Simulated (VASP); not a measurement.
A run of VASP 6.6.1 is set up as follows.

The input POSCAR:

```
ZnSe
1.0
    0.0000000000      2.8324253885      2.8324253885
    2.8324253885      0.0000000000      2.8324253885
    2.8324253885      2.8324253885      0.0000000000
Zn Se
1 1
Direct
    0.0000000000      0.0000000000      0.0000000000
    0.7500000000      0.7500000000      0.7500000000
```

File INCAR.step1:

```
SYSTEM = ZnSe
ALGO     = Normal         ! electronic algorithm
EDIFF    = 1E-5           ! SCF threshold, eV
ENCUT    = 520            ! plane-wave cutoff, eV
GGA      = PE             ! functional
ISIF     = 2              ! what is computed and relaxed
ISMEAR   = 0              ! smearing method
LASPH    = .True.         ! aspherical terms in the spheres
LCHARG   = .False.        ! write CHGCAR
LREAL    = .False.        ! projectors in reciprocal space
LWAVE    = .True.         ! write WAVECAR
NBANDS   = 16             ! bands
NELM     = 80             ! most SCF steps
PREC     = Accurate       ! precision mode
SIGMA    = 0.01           ! smearing width, eV
```

The input INCAR.step2:

```
SYSTEM = ZnSe
ALGO     = Normal         ! electronic algorithm
EDIFF    = 1E-7           ! SCF threshold, eV
ENCUT    = 520            ! plane-wave cutoff, eV
GGA      = PE             ! functional
HFSCREEN = 0.2079         ! screening, 1/A
ISIF     = 2              ! what is computed and relaxed
ISMEAR   = 0              ! smearing method
ISTART   = 1            
LASPH    = .True.         ! aspherical terms in the spheres
LCHARG   = .False.        ! write CHGCAR
LHFCALC  = .True.         ! exact exchange
LREAL    = .False.        ! projectors in reciprocal space
LWAVE    = .False.        ! write WAVECAR
NBANDS   = 16             ! bands
NELM     = 80             ! most SCF steps
PREC     = Accurate       ! precision mode
PRECFOCK = Normal       
SIGMA    = 0.01           ! smearing width, eV
```

Contents of KPOINTS:

```
k-points
0
Gamma
  6 6 6
  0 0 0
```

Potentials or basis: VASP PAW PBE potentials, release 64 (Zn, Se).

Launch:

```bash
$ cat potpaw_PBE.64/Zn/POTCAR potpaw_PBE.64/Se/POTCAR > POTCAR
$ cp INCAR.step1 INCAR
$ mpirun -np 1 vasp_std > vasp.out
$ cp INCAR.step2 INCAR
$ mpirun -np 1 vasp_std > vasp.out
```

(1) What does it give for the pressure?

(2) Predict the band gap on the k mesh.

Answers

(1) 1.3 GPa.

(2) 2.41 eV.

Caveat: the PAW data sets were made with another functional, which shifts forces and pressure a little.

The HSE06 single point behind this (2 atoms in its input) took 48 min of wall time on one MPI rank of Intel Xeon Platinum 8488C (Sapphire Rapids). The host was shared, so the time is rough.
